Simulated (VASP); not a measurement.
# Si2W (MoSi2 type) (I4/mmm) in VASP: a series of runs, part 2 of 2

VASP 6.6.1. Earlier steps stand in the parts before.

### 5 Single point, PBEsol (12.56 Å³/atom)

This run uses another cell than the first one, of 12.56 Å³/atom.

INCAR

```
SYSTEM = Si2W
  ALGO = Normal
  EDIFF = 1E-6
  ENCUT = 520
  GGA = PS
  ISIF = 2
  ISMEAR = -1
  LASPH = .TRUE.
  LCHARG = .FALSE.
  LREAL = .FALSE.
  LWAVE = .FALSE.
  NBANDS = 18
  NELM = 60
  PREC = Accurate
  SIGMA = 0.05
```

KPOINTS

```
k-points
0
G
  15 15 15
  0 0 0
```

POSCAR

```
Si2W
1.0
   -1.5660755306      1.5660755306      3.8404069083
    1.5660755306     -1.5660755306      3.8404069083
    1.5660755306      1.5660755306     -3.8404069083
W Si
1 2
Direct
    0.0000000000      0.0000000000      0.0000000000
    0.3335391709      0.3335391709      0.0000000000
   -0.3335391709     -0.3335391709      0.0000000000
```

Potentials or basis: VASP PAW PBE potentials, release 64 (W_sv, Si).

On the command line:

```bash
cat potpaw_PBE.64/W_sv/POTCAR potpaw_PBE.64/Si/POTCAR > POTCAR
mpirun -np 1 vasp_std > vasp.out
```

OUTCAR:

```text
SYSTEM = Si2W
   EDIFF = 1E-6
   ENCUT = 520
   GGA = PS
   ISIF = 2
   ISMEAR = -1
   LASPH = .TRUE.
   LREAL = .FALSE.
   NELM = 60
   PREC = Accurate

 ion  position               nearest neighbor table
   1  0.000  0.000  0.000-   3 2.56   3 2.56   3 2.56   2 2.56   3 2.56   2 2.56   2 2.56   2 2.56
                             2 2.56   3 2.56
   2  0.334  0.334  0.000-   3 2.56   1 2.56   1 2.56   1 2.56   1 2.56   3 2.56   3 2.56   3 2.56
                             3 2.56   1 2.56
   3  0.666  0.666  0.000-   2 2.56   1 2.56   1 2.56   1 2.56   1 2.56   2 2.56   2 2.56   2 2.56
                             2 2.56   1 2.56

  LATTYP: Found a body centered tetragonal cell.
 ALAT       =     3.1321510612
 C/A-ratio  =     2.4522488432

  Lattice vectors:

 A1 = (  -1.5660755306,   1.5660755306,   3.8404069083)
 A2 = (   1.5660755306,  -1.5660755306,   3.8404069083)
 A3 = (   1.5660755306,   1.5660755306,  -3.8404069083)

Analysis of symmetry for initial positions (statically):
=====================================================================
 Subroutine PRICEL returns:
 Original cell was already a primitive cell.

 Routine SETGRP: Setting up the symmetry group for a
 body centered tetragonal supercell.

 Subroutine GETGRP returns: Found 16 space group operations
 (whereof 16 operations were pure point group operations)
 out of a pool of 16 trial point group operations.

The static configuration has the point symmetry D_4h.

Analysis of symmetry for dynamics (positions and initial velocities):
=====================================================================
 Subroutine PRICEL returns:
 Original cell was already a primitive cell.

 Routine SETGRP: Setting up the symmetry group for a
 body centered tetragonal supercell.

 Subroutine GETGRP returns: Found 16 space group operations
 (whereof 16 operations were pure point group operations)
 out of a pool of 16 trial point group operations.

The dynamic configuration has the point symmetry D_4h.

 Subroutine INISYM returns: Found 16 space group operations
 (whereof 16 operations are pure point group operations),
 and found     1 'primitive' translations

----------------------------------------------------------------------------------------

                                     Primitive cell

  volume of cell :      37.6758

  direct lattice vectors                    reciprocal lattice vectors
    -1.566075531  1.566075531  3.840406908     0.000000000  0.319269403  0.130194537
     1.566075531 -1.566075531  3.840406908     0.319269403  0.000000000  0.130194537
     1.566075531  1.566075531 -3.840406908     0.319269403  0.319269403  0.000000000

  length of vectors
     4.433273097  4.433273097  4.433273097     0.344794967  0.344794967  0.451515120

  position of ions in fractional coordinates (direct lattice)
     0.000000000  0.000000000  0.000000000
     0.333539171  0.333539171  0.000000000
     0.666460829  0.666460829  0.000000000

  ion indices of the primitive-cell ions
   primitive index   ion index
                 1           1
                 2           2
                 3           3

----------------------------------------------------------------------------------------

 KPOINTS: k-points

Automatic generation of k-mesh.
 Grid dimensions read from file:
 generate k-points for:   15   15   15

 Generating k-lattice:

  Cartesian coordinates                     Fractional coordinates (reciprocal lattice)
     0.000000000  0.021284627  0.008679636     0.066666667  0.000000000  0.000000000
     0.021284627  0.000000000  0.008679636     0.000000000  0.066666667  0.000000000
     0.021284627  0.021284627  0.000000000     0.000000000  0.000000000  0.066666667

  Length of vectors
     0.022986331  0.022986331  0.030101008

  Shift w.r.t. Gamma in fractional coordinates (k-lattice)
     0.000000000  0.000000000  0.000000000

 Subroutine IBZKPT returns following result:
 ===========================================

 Found    288 irreducible k-points:

 Following reciprocal coordinates:
            Coordinates               Weight
  0.000000  0.000000  0.000000      1.000000
  0.066667  0.000000 -0.000000      8.000000
  0.133333  0.000000  0.000000      8.000000
  0.200000  0.000000  0.000000      8.000000
  0.266667  0.000000  0.000000      8.000000
  0.333333  0.000000 -0.000000      8.000000
[... 16 lines left out ...]
  0.133333  0.133333 -0.000000      8.000000
  0.200000  0.133333 -0.000000     16.000000
 [... further k-points ...]
   k-points           NKPTS =    288   k-points in BZ     NKDIM =    288   number of bands    NBANDS=     18
   number of dos      NEDOS =    301   number of ions     NIONS =      3
   total plane-waves  NPLWV =  46656
   dimension x,y,z NGX =    36 NGY =   36 NGZ =   36
   dimension x,y,z NGXF=    72 NGYF=   72 NGZF=   72
   ions per type =               1   2
   NGX,Y,Z   is equivalent  to a cutoff of  13.50, 13.50, 13.50 a.u.
   NGXF,Y,Z  is equivalent  to a cutoff of  27.00, 27.00, 27.00 a.u.
 SYSTEM =  Si2W
   PREC   = accura    normal or accurate (medium, high low for compatibility)
   ISTART =      0    job   : 0-new  1-cont  2-samecut
   ICHARG =      2    charge: 1-file 2-atom 10-const
   ISPIN  =      1    spin polarized calculation?
   LNONCOLLINEAR =      F non collinear calculations
   LSORBIT =      F    spin-orbit coupling
   LASPH  =      T    aspherical Exc in radial PAW
   ENCUT  =  520.0 eV  38.22 Ry    6.18 a.u.   8.24  8.24  8.24*2*pi/ulx,y,z
   NELM   =     60;   NELMIN=  2; NELMDL= -5     # of ELM steps
   EDIFF  = 0.1E-05   stopping-criterion for ELM
   LREAL  =      F    real-space projection
   EDIFFG = 0.1E-04   stopping-criterion for IOM
   NSW    =      0    number of steps for IOM
   IBRION =     -1    ionic relax: 0-MD 1-quasi-New 2-CG
   NFREE  =      0    steps in history (QN), initial steepest desc. (CG)
   ISIF   =      2    stress and relaxation
   ISYM   =      2    0-nonsym 1-usesym 2-fastsym
   POTIM  = 0.5000    time-step for ionic-motion
   TEBEG  =    0.0;   TEEND  =   0.0 temperature during run
   PSTRESS=    0.0 pullay stress
   NELECT =      22.0000    total number of electrons
   NUPDOWN=      -1.0000    fix difference up-down
   EMIN   =  10.00;   EMAX   =-10.00  energy-range for DOS
   EFERMI =   0.00;   METHOD = LEGACY
   ISMEAR =    -1;   SIGMA  =   0.05  broadening in eV -4-tet -1-fermi 0-gaus
   EFERMI_NEDOS =   21; number of points for ismear=-14 and -15
   IALGO  =     38    algorithm
   IMIX   =      4    mixing-type and parameters
     AMIX     =   0.40;   BMIX     =  1.00
     AMIX_MAG =   1.60;   BMIX_MAG =  1.00
  volume/ion in A,a.u.               =      12.56        84.75
  Fermi-wavevector in a.u.,A,eV,Ry     =   1.368343  2.585793 25.475024  1.872361
  Thomas-Fermi vector in A             =   2.494315
   LORBIT       =      0    0 simple, 1 ext, 2 COOP (PROOUT), +10 PAW based schemes
   GGA     = PS    functional components
   LHFCALC =     F    Hartree Fock is set to
   AEXX    =    0.0000 exact exchange contribution
   IVDW    =     0    specifies the selected vdW correction
   LEPSILON=     F    determine dielectric tensor
   LRPA    =     F    only Hartree local field effects (RPA)
 non-spin polarized calculation
  energy-cutoff  :      520.00
  volume of cell :       37.68
 maximum number of plane-waves:      1034
 NGX is ok and might be reduce to    36

 number of electron      22.0000001 magnetization

 Free energy of the ion-electron system (eV)
  ---------------------------------------------------
  ext. energy  EPLUGINS =         0.00000000
  ---------------------------------------------------
  free energy    TOTEN  =       -26.51765164 eV

  energy without entropy =      -26.51547028  energy(sigma->0) =      -26.51656096

 E-fermi :  12.9172     XC(G=0): -12.9470

 val. band max:       12.9152067020   @ k =  -0.1333  -0.1333   0.0667
 cond. band min:      12.9261356148   @ k =  -0.4000   0.4667   0.3333
 fundamental gap:      0.0109289128
 Fermi energy:        12.9171548332

 k-point     1 :       0.0000    0.0000    0.0000
  band No.  band energies     occupation
      1     -60.7421      2.00000
      2     -25.0946      2.00000
      3     -25.0144      2.00000
      4     -25.0144      2.00000
      5      -1.7808      2.00000
      6       5.5806      2.00000
[... 481 lines left out ...]
      5      -0.4956      2.00000
      6       5.1853      2.00000
[... 10 lines left out ...]
     17      19.5898      0.00000
     18      21.1856      0.00000

 [... further k-points ...]

------------------------ aborting loop because EDIFF is reached ----------------------------------------

  FORCE on cell =-STRESS in cart. coord.  units (eV):
  Direction    XX          YY          ZZ          XY          YZ          ZX
  --------------------------------------------------------------------------------------
  -------------------------------------------------------------------------------------
  Total        3.9610450      3.9610450      3.9458016      0.0000000     -0.0000000     -0.0000000
  in kB      168.4448404    168.4448404    167.7966117      0.0000000     -0.0000000     -0.0000000
  external PRESSURE =     168.2287642 kB  Pullay stress =       0.0000000 kB

 VOLUME and BASIS-vectors are now :
 -----------------------------------------------------------------------------
  energy-cutoff  :      520.00
  volume of cell :       37.68
      direct lattice vectors                 reciprocal lattice vectors
    -1.566075531  1.566075531  3.840406908     0.000000000  0.319269403  0.130194537
     1.566075531 -1.566075531  3.840406908     0.319269403  0.000000000  0.130194537
     1.566075531  1.566075531 -3.840406908     0.319269403  0.319269403  0.000000000

 POSITION                                       TOTAL-FORCE (eV/Angst)
 -----------------------------------------------------------------------------------
      0.00000      0.00000      0.00000         0.000000      0.000000      0.000000
      0.00000      0.00000      2.56185        -0.000000     -0.000000     -0.006089
      0.00000      0.00000      5.11896         0.000000      0.000000      0.006089
 -----------------------------------------------------------------------------------
    total drift:                               -0.000000     -0.000000      0.000000

  FREE ENERGIE OF THE ION-ELECTRON SYSTEM (eV)
  ---------------------------------------------------
  free  energy   TOTEN  =       -26.5176516354 eV

  energy  without entropy=      -26.5154702800  energy(sigma->0) =      -26.51656096
```

OSZICAR:

```text
N       E                     dE             d eps       ncg     rms          rms(c)
DAV:   1     0.131475756579E+03    0.13148E+03   -0.10912E+04 10384   0.125E+03
DAV:   2    -0.227535270331E+02   -0.15423E+03   -0.15042E+03 11756   0.326E+02
DAV:   3    -0.272993813727E+02   -0.45459E+01   -0.44928E+01 12836   0.505E+01
DAV:   4    -0.273381661353E+02   -0.38785E-01   -0.38727E-01 12304   0.483E+00
DAV:   5    -0.273385273081E+02   -0.36117E-03   -0.36115E-03 12214   0.506E-01    0.298E+01
DAV:   6    -0.266368040891E+02    0.70172E+00   -0.26232E+00 11258   0.121E+01    0.113E+01
DAV:   7    -0.265385235615E+02    0.98281E-01   -0.15316E-01 11202   0.233E+00    0.473E+00
DAV:   8    -0.265183213696E+02    0.20202E-01   -0.31277E-02 12042   0.133E+00    0.327E-01
DAV:   9    -0.265177911467E+02    0.53022E-03   -0.80967E-04 11776   0.242E-01    0.187E-01
DAV:  10    -0.265176545950E+02    0.13655E-03   -0.21653E-04 12420   0.126E-01    0.495E-02
DAV:  11    -0.265176512980E+02    0.32970E-05   -0.23771E-05 11738   0.342E-02    0.182E-02
DAV:  12    -0.265176516354E+02   -0.33738E-06   -0.76381E-07  6896   0.625E-03
   1 F= -.26517652E+02 E0= -.26516561E+02  d E =-.218136E-02
```

stdout:

```text
POSCAR found type information on POSCAR W Si
 POSCAR found :  2 types and       3 ions
 scaLAPACK will be used
 -----------------------------------------------------------------------------
|                                                                             |
|                                                                             |
|     You enforced a specific xc type in the INCAR file but a different       |
|     I HOPE YOU KNOW WHAT YOU ARE DOING!                                     |
|                                                                             |
 -----------------------------------------------------------------------------

 LDA part: xc-table for (Slater+PW92), standard interpolation
 POSCAR, INCAR and KPOINTS ok, starting setup
 FFT: planning ... GRIDC
 FFT: planning ... GRID_SOFT
 FFT: planning ... GRID
 WAVECAR not read
 entering main loop
```

Run time: 2.5 min. Hardware: 1 thread of AMD EPYC 9R45 (Zen 5), shared host; peak memory 0.31 GiB.

Results:

- Free energy: -26.5177 eV
- Pressure: 16.8 GPa
- Largest force: 0.006 eV/Å
- Band gap on the k mesh: zero (bands 11 and 12 overlap by 1.41 eV)

Forces in eV/Å, atoms in the order of the input:
```
W    0.000  0.000  0.000
Si   0.000  0.000 -0.006
Si   0.000  0.000  0.006
```

Levels at points of the mesh, in eV from the Fermi level:
| k point | band 8 | band 9 | band 10 | band 11 | band 12 | band 13 | band 14 | band 15 |
| --- | --- | --- | --- | --- | --- | --- | --- | --- |
| (0.00, 0.00, 0.00) | -3.71 | -3.05 | -3.05 | 0.72 | 2.59 | 3.22 | 3.40 | 3.40 |

Caveat: the cell stands under pressure; the PAW data sets were made with another functional, which shifts forces and pressure a little; spin-orbit coupling is left out, which moves the levels of the heavy elements.

### 6 Single point, PBEsol

This run uses another cell than the first one, of 13.36 Å³/atom.

INCAR

```
SYSTEM = Si2W
PREC     = Accurate       ! precision mode
ENCUT    = 520            ! plane-wave cutoff, eV
EDIFF    = 1E-7           ! SCF threshold, eV
ISMEAR   = -1             ! smearing method
SIGMA    = 0.05           ! smearing width, eV
LREAL    = .False.        ! projectors in reciprocal space
LASPH    = .True.         ! aspherical terms in the spheres
NELM     = 80             ! most SCF steps
ALGO     = Normal         ! electronic algorithm
ISIF     = 2              ! what is computed and relaxed
LWAVE    = .False.        ! write WAVECAR
LCHARG   = .False.        ! write CHGCAR
GGA      = PS             ! functional
NBANDS   = 18             ! bands
```

KPOINTS

```
regular mesh
0
Gamma
  15 15 15
  0 0 0
```

POSCAR

```
Si2W
1.0
   -1.6012574347      1.6012574347      3.9079813105
    1.6012574347     -1.6012574347      3.9079813105
    1.6012574347      1.6012574347     -3.9079813105
W Si
1 2
Direct
    0.0000000000      0.0000000000      0.0000000000
    0.3345115677      0.3345115677      0.0000000000
   -0.3345115677     -0.3345115677      0.0000000000
```

Potentials or basis: VASP PAW PBE potentials, release 64 (W_sv, Si).

On the command line:

```bash
cat potpaw_PBE.64/W_sv/POTCAR potpaw_PBE.64/Si/POTCAR > POTCAR
mpirun -np 1 vasp_std > vasp.out
```

Run time: 2.9 min. Hardware: 1 thread of AMD EPYC 9R45 (Zen 5), shared host; peak memory 0.32 GiB.

It converged, with:

- Free energy: -26.6407 eV
- Pressure: 0.4 GPa
- Largest force: 0.005 eV/Å
- Band gap on the k mesh: zero (bands 11 and 12 overlap by 1.25 eV)

Forces on the atoms (eV/Å):
```
W    0.000  0.000  0.000
Si   0.000  0.000 -0.005
Si   0.000  0.000  0.005
```

Levels at points of the mesh, in eV from the Fermi level:
| k point | band 8 | band 9 | band 10 | band 11 | band 12 | band 13 | band 14 | band 15 |
| --- | --- | --- | --- | --- | --- | --- | --- | --- |
| (0.00, 0.00, 0.00) | -3.39 | -2.86 | -2.86 | 0.63 | 2.83 | 2.87 | 3.14 | 3.14 |

Caveat: the PAW data sets were made with another functional, which shifts forces and pressure a little; spin-orbit coupling is left out, which moves the levels of the heavy elements.

### 7 The runs side by side

```csv
cell,gap on the mesh (eV),pressure (GPa),largest force (eV/Å)
"a = 3.929 Å, angles 140.0, 140.0, 57.9°, 3 atoms, atomic positions A",none,301.1,0.03
"a = 4.098 Å, angles 139.4, 139.4, 58.7°, 3 atoms, atomic positions B",none,153.4,0.02
"a = 4.347 Å, angles 138.8, 138.8, 59.7°, 3 atoms, atomic positions C",none,39.6,0.01
"a = 4.433 Å, angles 138.6, 138.6, 59.9°, 3 atoms, atomic positions D",none,16.8,0.01
"a = 4.517 Å, angles 138.5, 138.5, 60.2°, 3 atoms, atomic positions E",none,0.4,0.01
```

Alike in all rows: task single point; level PBEsol; potentials or basis VASP PAW PBE potentials, release 64 (W_sv, Si); no spin polarisation; k mesh 15 × 15 × 15; cutoff (eV) 520; smearing fermi-dirac 0.05 eV.

Caveats: the PAW data sets were made with another functional, which shifts forces and pressure a little; spin-orbit coupling is left out, which moves the levels of the heavy elements; the cell stands under pressure (at least some runs).

Total energies depend on the potentials used, so only differences within one code and one set of settings carry meaning.

The gap in the log of VASP goes by the Fermi energy; the results here count the filled bands.